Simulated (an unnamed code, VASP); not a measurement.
## Si3O5: VASP beside the unnamed code

The input INCAR:

```
  ALGO = Normal
  EDIFF = 1E-7
  ENCUT = 520
  GGA = PE
  ISIF = 2
  ISMEAR = 0
  LASPH = True
  LCHARG = True
  LELF = True
  LREAL = False
  LVHAR = True
  LWAVE = False
  NBANDS = 31
  NELM = 100
  PREC = Accurate
  SIGMA = 0.01
```

File KPOINTS:

```
k-points
0
Gamma
  6 6 6
```

Contents of POSCAR:

```
Si3O5
1.0
    3.9755720963      2.2952976200      2.6165425814
   -3.9755720963      2.2952976200      2.6165425814
    0.0000000000     -4.5905952400      2.6165425814
Si O
3 5
Direct
    0.7156709200      0.2843290800      0.5000000000
    0.5000000000      0.7156709200      0.2843290800
    0.2843290800      0.5000000000      0.7156709200
    0.5000000000      0.3094882300      0.6905117700
    0.6905117700      0.5000000000      0.3094882300
    0.0000000000      0.3335183350      0.6664816650
    0.6664816650      0.0000000000      0.3335183350
    0.3335183350      0.6664816650      0.0000000000
```

Input for the unnamed code:

```yaml
crystal:
  lattice:
    - [3.9755720963, 2.29529762, 2.6165425814]
    - [-3.9755720963, 2.29529762, 2.6165425814]
    - [0.0, -4.59059524, 2.6165425814]
  atoms:
    - { symbol: Si, position: [0.71567092, 0.28432908, 0.5] }
    - { symbol: Si, position: [0.5, 0.71567092, 0.28432908] }
    - { symbol: Si, position: [0.28432908, 0.5, 0.71567092] }
    - { symbol: O, position: [0.5, 0.30948823, 0.69051177] }
    - { symbol: O, position: [0.69051177, 0.5, 0.30948823] }
    - { symbol: O, position: [0.0, 0.333518335, 0.666481665] }
    - { symbol: O, position: [0.666481665, 0.0, 0.333518335] }
    - { symbol: O, position: [0.333518335, 0.666481665, 0.0] }
basis:
  ecutwfc: 420
kpoints:
  mp_grid: { grid: [6, 6, 6] }
hamiltonian:
  xc: pbe
scf:
  occupations: { method: fixed }
output:
  forces: true
  stress: true
  eigenvalues: true
```

Alike in both runs: task single point; functional PBE; k mesh 6 × 6 × 6; no spin polarisation.

|  | VASP | unnamed code |
| --- | --- | --- |
| version | VASP 6.6.1 | unnamed code |
| potentials or method | VASP PAW PBE potentials, release 64 (Si, O) | scalar-relativistic, plane waves, PAW |
| plane-wave cutoff (eV) | 520 | 420 |
| occupations | gaussian, width 0.01 eV | fixed |
| valence electrons in the cell | 42 | 42 |

|  | VASP | unnamed code | unnamed code less VASP |
| --- | --- | --- | --- |
| gap on the k mesh at the Fermi level (eV) | 2.62 | 2.62 | -0.002 |
| least direct gap on the mesh (eV) | 2.97 | 2.96 | -0.003 |
| pressure (GPa) | 2.7 | 2.5 | -0.14 |
| traceless stress, the component that is largest in VASP (GPa) | -6.35 | -6.19 | +0.159 |
| rms of the force components (eV/Å) | 0.973 | 0.972 | -0.0008 |

Atom by atom the forces differ by 0.017 eV/Å (rms over components).

Run times:

|  | VASP | unnamed code |
| --- | --- | --- |
| wall time | not given | 6.1 s |
| run on | 1 core | 2 threads |
| processor | Intel Xeon Platinum 8488C (Sapphire Rapids) | Intel Xeon 6975P-C (Granite Rapids) |
| launch command | `mpirun -np 1 vasp_std > vasp.out` | `dft run input.yaml --threads 2 --pin off --max-ram 5120MiB --backend cpu --events-out ev --progress --plain --runs-dir out` |

Each run was timed once on a host shared with other jobs, which can slow it. A run may also have computed things that aren't shown. The unnamed code was a development build. These times show the scale of the cost.
